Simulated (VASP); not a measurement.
# InAs (F-43m) in VASP: single point with PBE

Aim: the single point of InAs with PBE.

All numbers are computed with VASP 6.6.1; they aren't measurements. Logs are shortened: lines on timing, memory, paths and dates and some standing lists are left out, and cuts for length are marked.

**1. The cell of the first run**

The structure is cubic, space group F-43m (No. 216). The conventional cell has a = 6.187 Å, b = 6.187 Å, c = 6.187 Å, α = 90.00°, β = 90.00°, γ = 90.00°. Within 3.5 Å of In (site symmetry -43m) lie 4 As at 2.68 Å. As (site symmetry -43m) has 4 In at 2.68 Å within 3.5 Å.

**2. Single point, PBE**

The input, POSCAR:

```
InAs
1.0
    0.0000000000      3.0932871344      3.0932871344
    3.0932871344      0.0000000000      3.0932871344
    3.0932871344      3.0932871344      0.0000000000
In As
1 1
Direct
    0.0000000000      0.0000000000      0.0000000000
    0.2500000000      0.2500000000      0.2500000000
```

The input, INCAR.step1:

```
SYSTEM = InAs
ALGO = Normal ; EDIFF = 1E-6
ENCUT = 400 ; GGA = PE
GGA_COMPAT = .False. ; ISIF = 2
ISMEAR = 0 ; LASPH = .True.
LCHARG = .True. ; LORBIT = 11
LREAL = .False. ; LWAVE = .False.
NBANDS = 16 ; NEDOS = 2001
NELM = 120 ; PREC = Accurate
SIGMA = 0.1
```

The input, KPOINTS.step1:

```
k-points
0
Gamma
  12 12 12
  0 0 0
```

The input, INCAR.step2:

```
SYSTEM = InAs
ALGO = Normal ; EDIFF = 1E-6
ENCUT = 400 ; GGA = PE
GGA_COMPAT = .False. ; ICHARG = 11
ISIF = 2 ; ISMEAR = -5
LASPH = .True. ; LCHARG = .False.
LORBIT = 10 ; LREAL = .False.
LWAVE = .False. ; NEDOS = 1001
NELM = 120 ; PREC = Accurate
SIGMA = 0.1
```

The input, KPOINTS.step2:

```
k-points
0
Gamma
  18 18 18
  0 0 0
```

Potentials or basis: VASP PAW PBE potentials, release 64 (In_d, As).

On the command line:

```bash
$ cat potpaw_PBE.64/In_d/POTCAR potpaw_PBE.64/As/POTCAR > POTCAR
$ cp INCAR.step1 INCAR
$ cp KPOINTS.step1 KPOINTS
$ mpirun -np 1 vasp_std > vasp.out
$ cp INCAR.step2 INCAR
$ cp KPOINTS.step2 KPOINTS
$ mpirun -np 1 vasp_std > vasp.out
```

OUTCAR:

```text
SYSTEM = InAs
   EDIFF = 1E-6
   ENCUT = 400
   GGA = PE
   ICHARG = 11
   ISIF = 2
   ISMEAR = -5
   LASPH = .True.
   LORBIT = 10
   LREAL = .False.
   NELM = 120
   PREC = Accurate

 ion  position               nearest neighbor table
   1  0.000  0.000  0.000-   2 2.68   2 2.68   2 2.68   2 2.68
   2  0.250  0.250  0.250-   1 2.68   1 2.68   1 2.68   1 2.68

  LATTYP: Found a face centered cubic cell.
 ALAT       =     6.1865742688

  Lattice vectors:

 A1 = (   0.0000000000,   3.0932871344,   3.0932871344)
 A2 = (   3.0932871344,   0.0000000000,   3.0932871344)
 A3 = (   3.0932871344,   3.0932871344,   0.0000000000)

Analysis of symmetry for initial positions (statically):
=====================================================================
 Subroutine PRICEL returns:
 Original cell was already a primitive cell.

 Routine SETGRP: Setting up the symmetry group for a
 face centered cubic supercell.

 Subroutine GETGRP returns: Found 24 space group operations
 (whereof 24 operations were pure point group operations)
 out of a pool of 48 trial point group operations.

The static configuration has the point symmetry T_d .

Analysis of symmetry for dynamics (positions and initial velocities):
=====================================================================
 Subroutine PRICEL returns:
 Original cell was already a primitive cell.

 Routine SETGRP: Setting up the symmetry group for a
 face centered cubic supercell.

 Subroutine GETGRP returns: Found 24 space group operations
 (whereof 24 operations were pure point group operations)
 out of a pool of 48 trial point group operations.

The dynamic configuration has the point symmetry T_d .

 Subroutine INISYM returns: Found 24 space group operations
 (whereof 24 operations are pure point group operations),
 and found     1 'primitive' translations

----------------------------------------------------------------------------------------

                                     Primitive cell

  volume of cell :      59.1958

  direct lattice vectors                    reciprocal lattice vectors
     0.000000000  3.093287134  3.093287134    -0.161640345  0.161640345  0.161640345
     3.093287134  0.000000000  3.093287134     0.161640345 -0.161640345  0.161640345
     3.093287134  3.093287134  0.000000000     0.161640345  0.161640345 -0.161640345

  length of vectors
     4.374568618  4.374568618  4.374568618     0.279969290  0.279969290  0.279969290

  position of ions in fractional coordinates (direct lattice)
     0.000000000  0.000000000  0.000000000
     0.250000000  0.250000000  0.250000000

  ion indices of the primitive-cell ions
   primitive index   ion index
                 1           1
                 2           2

----------------------------------------------------------------------------------------

 KPOINTS: k-points

Automatic generation of k-mesh.
 Grid dimensions read from file:
 generate k-points for:   18   18   18

 Generating k-lattice:

  Cartesian coordinates                     Fractional coordinates (reciprocal lattice)
    -0.008980019  0.008980019  0.008980019     0.055555556  0.000000000  0.000000000
     0.008980019 -0.008980019  0.008980019     0.000000000  0.055555556  0.000000000
     0.008980019  0.008980019 -0.008980019     0.000000000  0.000000000  0.055555556

  Length of vectors
     0.015553849  0.015553849  0.015553849

  Shift w.r.t. Gamma in fractional coordinates (k-lattice)
     0.000000000  0.000000000  0.000000000

 TETIRR: Found    806 inequivalent tetrahedra from    34992

 Subroutine IBZKPT returns following result:
 ===========================================

 Found    195 irreducible k-points:

 Following reciprocal coordinates:
            Coordinates               Weight
  0.000000  0.000000  0.000000      1.000000
  0.055556  0.000000  0.000000      8.000000
  0.111111  0.000000  0.000000      8.000000
  0.166667  0.000000  0.000000      8.000000
  0.222222  0.000000  0.000000      8.000000
  0.277778  0.000000  0.000000      8.000000
[... 16 lines left out ...]
 -0.277778  0.055556  0.000000     24.000000
 -0.222222  0.055556  0.000000     24.000000
 [... further k-points ...]
   k-points           NKPTS =    195   k-points in BZ     NKDIM =    195   number of bands    NBANDS=     13
   number of dos      NEDOS =   1001   number of ions     NIONS =      2
   total plane-waves  NPLWV =  27000
   dimension x,y,z NGX =    30 NGY =   30 NGZ =   30
   dimension x,y,z NGXF=    60 NGYF=   60 NGZF=   60
   ions per type =               1   1
   NGX,Y,Z   is equivalent  to a cutoff of  11.40, 11.40, 11.40 a.u.
   NGXF,Y,Z  is equivalent  to a cutoff of  22.80, 22.80, 22.80 a.u.
 SYSTEM =  InAs
   PREC   = accura    normal or accurate (medium, high low for compatibility)
   ISTART =      0    job   : 0-new  1-cont  2-samecut
   ICHARG =     11    charge: 1-file 2-atom 10-const
   ISPIN  =      1    spin polarized calculation?
   LNONCOLLINEAR =      F non collinear calculations
   LSORBIT =      F    spin-orbit coupling
   LASPH  =      T    aspherical Exc in radial PAW
   ENCUT  =  400.0 eV  29.40 Ry    5.42 a.u.   7.13  7.13  7.13*2*pi/ulx,y,z
   NELM   =    120;   NELMIN=  2; NELMDL=  0     # of ELM steps
   EDIFF  = 0.1E-05   stopping-criterion for ELM
   LREAL  =      F    real-space projection
   EDIFFG = 0.1E-04   stopping-criterion for IOM
   NSW    =      0    number of steps for IOM
   IBRION =     -1    ionic relax: 0-MD 1-quasi-New 2-CG
   NFREE  =      0    steps in history (QN), initial steepest desc. (CG)
   ISIF   =      2    stress and relaxation
   ISYM   =      2    0-nonsym 1-usesym 2-fastsym
   POTIM  = 0.5000    time-step for ionic-motion
   TEBEG  =    0.0;   TEEND  =   0.0 temperature during run
   PSTRESS=    0.0 pullay stress
   NELECT =      18.0000    total number of electrons
   NUPDOWN=      -1.0000    fix difference up-down
   EMIN   =  10.00;   EMAX   =-10.00  energy-range for DOS
   EFERMI =   0.00;   METHOD = LEGACY
   ISMEAR =    -5;   SIGMA  =   0.10  broadening in eV -4-tet -1-fermi 0-gaus
   EFERMI_NEDOS =   21; number of points for ismear=-14 and -15
   IALGO  =     38    algorithm
   IMIX   =      4    mixing-type and parameters
     AMIX     =   0.40;   BMIX     =  1.00
     AMIX_MAG =   1.60;   BMIX_MAG =  1.00
  volume/ion in A,a.u.               =      29.60       199.74
  Fermi-wavevector in a.u.,A,eV,Ry     =   1.100868  2.080340 16.489055  1.211911
  Thomas-Fermi vector in A             =   2.237287
   LORBIT       =     10    0 simple, 1 ext, 2 COOP (PROOUT), +10 PAW based schemes
   GGA     = PE    functional components
   LHFCALC =     F    Hartree Fock is set to
   AEXX    =    0.0000 exact exchange contribution
   IVDW    =     0    specifies the selected vdW correction
   LEPSILON=     F    determine dielectric tensor
   LRPA    =     F    only Hartree local field effects (RPA)
 non-spin polarized calculation
 Fermi weights with tetrahedron method with Bloechl corrections
  energy-cutoff  :      400.00
  volume of cell :       59.20
 maximum number of plane-waves:      1090
 NGX is ok and might be reduce to    30

 number of electron      18.0000004 magnetization

 Free energy of the ion-electron system (eV)
  ---------------------------------------------------
  ext. energy  EPLUGINS =         0.00000000
  ---------------------------------------------------
  free energy    TOTEN  =        -7.71976905 eV

  energy without entropy =       -7.71976905  energy(sigma->0) =       -7.71976905

 E-fermi :   3.8415     XC(G=0):  -8.7961

 val. band max:        3.8407726098   @ k =   0.0000   0.0000   0.0000
 cond. band min:       3.8407729295   @ k =   0.0000   0.0000   0.0000
 fundamental gap:      0.0000003197
 Fermi energy:         3.8414889505

 k-point     1 :       0.0000    0.0000    0.0000
  band No.  band energies     occupation
      1     -10.4266      2.00000
      2     -10.4266      2.00000
      3     -10.4266      2.00000
      4     -10.3252      2.00000
      5     -10.3252      2.00000
      6      -7.6006      2.00000
      7       3.2983      2.00000
      8       3.8408      2.00000
      9       3.8408      2.00000
     10       3.8408      0.00000
     11       7.7141      0.00000
     12       7.7141      0.00000
     13       7.7141      0.00000

 k-point     2 :       0.0556    0.0000    0.0000
  band No.  band energies     occupation
      1     -10.4296      2.00000
      2     -10.4256      2.00000
      3     -10.4256      2.00000
      4     -10.3252      2.00000
      5     -10.3252      2.00000
      6      -7.5721      2.00000
      7       2.8127      2.00000
      8       3.8037      2.00000
      9       3.8037      2.00000
     10       4.2327     -0.00000
     11       7.7106      0.00000
     12       7.7707      0.00000
     13       7.7707      0.00000

 k-point     3 :       0.1111    0.0000    0.0000
  band No.  band energies     occupation
      1     -10.4383      2.00000
      2     -10.4229      2.00000
      3     -10.4229      2.00000
      4     -10.3252      2.00000
      5     -10.3252      2.00000
      6      -7.4879      2.00000
      7       2.0894      2.00000
      8       3.7025      2.00000
      9       3.7025      2.00000
     10       4.6577      0.00000
     11       7.7752      0.00000
     12       7.9226      0.00000
     13       7.9226      0.00000
[... 305 lines left out ...]
 k-point    23 :      -0.2778    0.0556    0.0000
  band No.  band energies     occupation
      1     -10.4897      2.00000
      2     -10.4086      2.00000
      3     -10.4067      2.00000
      4     -10.3252      2.00000
      5     -10.3216      2.00000
      6      -6.8685      2.00000
      7      -0.2980      2.00000
      8       2.8761      2.00000
      9       3.2874      2.00000
     10       5.0920      0.00000
     11       8.3982      0.00000
     12       8.4751      0.00000
     13       9.3014      0.00000

 k-point    24 :      -0.2222    0.0556    0.0000
  band No.  band energies     occupation
      1     -10.4744      2.00000
      2     -10.4131      2.00000
      3     -10.4105      2.00000
      4     -10.3262      2.00000
      5     -10.3227      2.00000
      6      -7.0836      2.00000
      7       0.3467      2.00000
      8       3.0244      2.00000
      9       3.4448      2.00000
     10       5.1452      0.00000
     11       8.2621      0.00000
     12       8.2681      0.00000
     13       8.8597      0.00000

 [... further k-points ...]

------------------------ aborting loop because EDIFF is reached ----------------------------------------

  FORCE on cell =-STRESS in cart. coord.  units (eV):
  Direction    XX          YY          ZZ          XY          YZ          ZX
  --------------------------------------------------------------------------------------
  -------------------------------------------------------------------------------------
  Total        0.0116793      0.0116793      0.0116793     -0.0000000     -0.0000000      0.0000000
  in kB        0.3161096      0.3161096      0.3161096     -0.0000000     -0.0000000      0.0000000
  external PRESSURE =       0.3161096 kB  Pullay stress =       0.0000000 kB

 VOLUME and BASIS-vectors are now :
 -----------------------------------------------------------------------------
  energy-cutoff  :      400.00
  volume of cell :       59.20
      direct lattice vectors                 reciprocal lattice vectors
     0.000000000  3.093287134  3.093287134    -0.161640345  0.161640345  0.161640345
     3.093287134  0.000000000  3.093287134     0.161640345 -0.161640345  0.161640345
     3.093287134  3.093287134  0.000000000     0.161640345  0.161640345 -0.161640345

 POSITION                                       TOTAL-FORCE (eV/Angst)
 -----------------------------------------------------------------------------------
      0.00000      0.00000      0.00000         0.000000      0.000000      0.000000
      1.54664      1.54664      1.54664        -0.000000     -0.000000     -0.000000
 -----------------------------------------------------------------------------------
    total drift:                                0.000000      0.000000      0.000000

  FREE ENERGIE OF THE ION-ELECTRON SYSTEM (eV)
  ---------------------------------------------------
  free  energy   TOTEN  =        -7.7197690503 eV

  energy  without entropy=       -7.7197690503  energy(sigma->0) =       -7.71976905

 total charge

# of ion       s       p       d       tot
------------------------------------------
    1        0.850   0.670   9.880  11.400
    2        1.226   1.526   0.019   2.771
--------------------------------------------------
tot          2.076   2.196   9.899  14.171
```

Wall time 97 s (1 thread of Intel Xeon (Emerald Rapids), shared host); peak memory 0.25 GiB.

What came out:

| Item | Value |
| --- | --- |
| Valence electrons inside the program's atomic spheres | In 11.40; As 2.77 |

Caveat: spin-orbit coupling is left out, which moves the levels of the heavy elements.
